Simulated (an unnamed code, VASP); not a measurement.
LuB2Os2 in VASP and in the unnamed code

```
CELL_PARAMETERS angstrom
0.00000 3.78671 0.00000
3.78671 0.00000 0.00000
1.89336 1.89336 -4.39980
ATOMIC_POSITIONS crystal
Os 0.75000 0.25000 0.50000
Os 0.25000 0.75000 0.50000
Lu 0.00000 0.00000 0.00000
B 0.37500 0.37500 0.25000
B 0.62500 0.62500 0.75000
```

Alike in both runs: task single point; functional r2SCAN; k mesh 5 × 5 × 5; no spin polarisation.

|  | VASP | unnamed code |
| --- | --- | --- |
| version | VASP 6.6.1 | unnamed code |
| potentials or method | VASP PAW PBE potentials, release 64 (Os_sv_GW, Lu, B) | PAW plane waves |
| plane-wave cutoff (eV) | 620 | 500 |
| occupations | fermi-dirac, width 0.1 eV | fermi-dirac |
| valence electrons in the cell | 63 | 63 |

```csv
,VASP,unnamed code,unnamed code less VASP
gap on the k mesh at the Fermi level (eV),none,none,-
pressure (GPa),10.5,10.3,-0.26
"traceless stress, the component that is largest in VASP (GPa)",4.78,4.62,-0.159
rms of the force components (eV/Å),0.156,0.161,+0.0043
```

VASP's potentials were made for PBE, not for r2SCAN. Atom by atom the forces differ by 0.004 eV/Å (rms over components). A gap of «none» marks a metal or a gap that the smearing closes.

The k mesh is coarse, so the values compare programs but aren't converged. Spin-orbit coupling is off throughout.

Time and hardware:

- unnamed code: 15 s of wall time on 1 thread of an Arm Neoverse V1, started by `dft run input.yaml --threads 1 --pin off --max-ram 2560MiB --backend cpu --events-out ev --progress --plain --runs-dir out`.

Each run was timed once on a host shared with other jobs, which can slow it. A run may also have computed things that aren't shown. The unnamed code was a development build. These times show the scale of the cost.
